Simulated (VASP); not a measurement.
Input of a VASP 6.6.1 run:

The input INCAR:

```
SYSTEM = CoBr4
ALGO = Normal ; EDIFF = 1E-7
ENCUT = 520 ; GGA = PE
ISIF = 2 ; ISMEAR = 0
ISPIN = 2 ; LASPH = .True.
LCHARG = .False. ; LMAXMIX = 4
LORBIT = 11 ; LREAL = .False.
LWAVE = .False. ; MAGMOM = 2.96 0.34 0.34 0.34 0.34
NBANDS = 30 ; NELM = 150
PREC = Accurate ; SIGMA = 0.01
```

KPOINTS

```
k-points
0
Gamma
  6 6 6
  0 0 0
```

File POSCAR:

```
CoBr4
1.0
    6.1091929653      0.0000000000      0.0000000000
    0.0000000000      6.1091929653      0.0000000000
    0.0000000000      0.0000000000      6.1091929653
Co Br
1 4
Direct
    0.0000000000      0.0000000000      0.0000000000
    0.2155398080      0.7844601920      0.7844601920
    0.7844601920      0.2155398080      0.7844601920
    0.7844601920      0.7844601920      0.2155398080
    0.2155398080      0.2155398080      0.2155398080
```

Potentials or basis: VASP PAW PBE potentials, release 64 (Co, Br).

The run is started by

```console
$ cat potpaw_PBE.64/Co/POTCAR potpaw_PBE.64/Br/POTCAR > POTCAR
$ mpirun -np 1 vasp_std > vasp.out
```

Task: Predict the net moment.

Result: 5.00 μB per cell.

Task: Predict the pressure.

Result: 0.0 GPa.

Task: Estimate the site moments.

Result: Co +2.69; Br +0.40 μB.

Time and hardware: the PBE single point behind this (5 atoms in its input) took 5.4 min of wall time on one MPI rank of Intel Xeon Platinum 8488C (Sapphire Rapids). The host was shared, so the time is rough.
